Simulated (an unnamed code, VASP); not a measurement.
Si: VASP beside the unnamed code

```xyz
6
Lattice="2.2131 -3.8333 0.0000 -4.4263 0.0000 0.0000 0.0000 0.0000 -5.2178" Properties=species:S:1:pos:R:3 pbc="T T T"
Si   -4.4263    0.0000   -2.6089
Si   -4.4263    0.0000    0.0000
Si   -2.2131   -1.2778   -1.3045
Si   -2.2131   -1.2778   -3.9134
Si    0.0000   -2.5555   -1.3045
Si    0.0000   -2.5555   -3.9134
```

Alike in both runs: functional PBE; k mesh 12 × 12 × 8; occupations gaussian, width 0.1 eV; no spin polarisation.

The unnamed code relaxed the structure, and its values are those at the end. VASP's run is a single point on that final structure, the one shown.

```csv
,VASP,unnamed code
version,VASP 6.6.1,unnamed code
potentials or method,"VASP PAW PBE potentials, release 64 (Si)","scalar-relativistic, plane waves, PAW"
plane-wave cutoff (eV),500,420
valence electrons in the cell,24,24
```

|  | VASP | unnamed code | unnamed code less VASP |
| --- | --- | --- | --- |
| gap on the k mesh at the Fermi level (eV) | none | none | - |
| pressure (GPa) | 0.0 | 0.0 | +0.03 |

A gap of «none» marks a metal or a gap that the smearing closes.

How long it took:

|  | VASP | unnamed code |
| --- | --- | --- |
| wall time | not given | 9.5 s |
| run on | 1 core | 1 thread |
| processor | Intel Xeon 8259CL | Intel Xeon 6975P-C (Granite Rapids) |
| launch command | `mpirun -np 1 vasp_std > vasp.out` | `dft run input.yaml --threads 1 --pin off --max-ram 2560MiB --backend cpu --events-out ev --progress --plain --runs-dir out` |

Each run was timed once on a shared host, so it is rough. The unnamed code's time covers its whole relaxation, of 2 steps. The unnamed code was a development build. These times show the scale of the cost.
